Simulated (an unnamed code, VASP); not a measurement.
**HfF5 in VASP and in the unnamed code**

```
Hf F
1.0
     4.16082    0.00000    0.00000
    -2.08041    3.60338    0.00000
     0.00000    0.00000    5.25909
Hf F
1 5
Direct
  0.00000 0.00000 0.00000
  0.33333 0.66667 0.50000
  0.66667 0.33333 0.50000
  0.50000 0.00000 0.00000
  0.00000 0.50000 0.00000
  0.50000 0.50000 0.00000
```

Alike in both runs: task single point; functional PBE; k mesh 6 × 6 × 4; occupations gaussian, width 0.1 eV; no spin polarisation.

```csv
,VASP,unnamed code
version,VASP 6.6.1,unnamed code
potentials or method,"VASP PAW PBE potentials, release 64 (Hf_pv, F)","scalar-relativistic, plane waves, PAW"
plane-wave cutoff (eV),520,420
valence electrons in the cell,45,61
```

The unnamed code gave:

```
gap on the k mesh at the Fermi level (eV)                     : none
pressure (GPa)                                                : 9.1
traceless stress, the component that is largest in VASP (GPa) : -11.45
```

Task: Which values does VASP return?

Result: gap on the k mesh at the Fermi level (eV): none; pressure (GPa): 7.1; traceless stress, the component that is largest in VASP (GPa): -10.01.

A gap of «none» marks a metal or a gap that the smearing closes. VASP's potentials hold 45 valence electrons a cell and the unnamed code's 61, so a difference there can come from the potentials and not from the codes.

Neither program's run includes spin-orbit coupling.

Run times:

|  | VASP | unnamed code |
| --- | --- | --- |
| wall time | not given | 4.5 s |
| run on | 1 core | 1 thread |
| processor | Intel Xeon 8259CL | Intel Xeon Platinum 8259CL (Skylake/Cascade Lake) |
| launch command | `mpirun -np 1 vasp_std > vasp.out` | `dft run input.yaml --threads 1 --pin off --max-ram 2560MiB --backend cpu --events-out ev --progress --plain --runs-dir out` |

Each time is that of a single run on a host shared with other jobs, which can slow it. A time includes anything else that the run computed. The unnamed code was a development build.
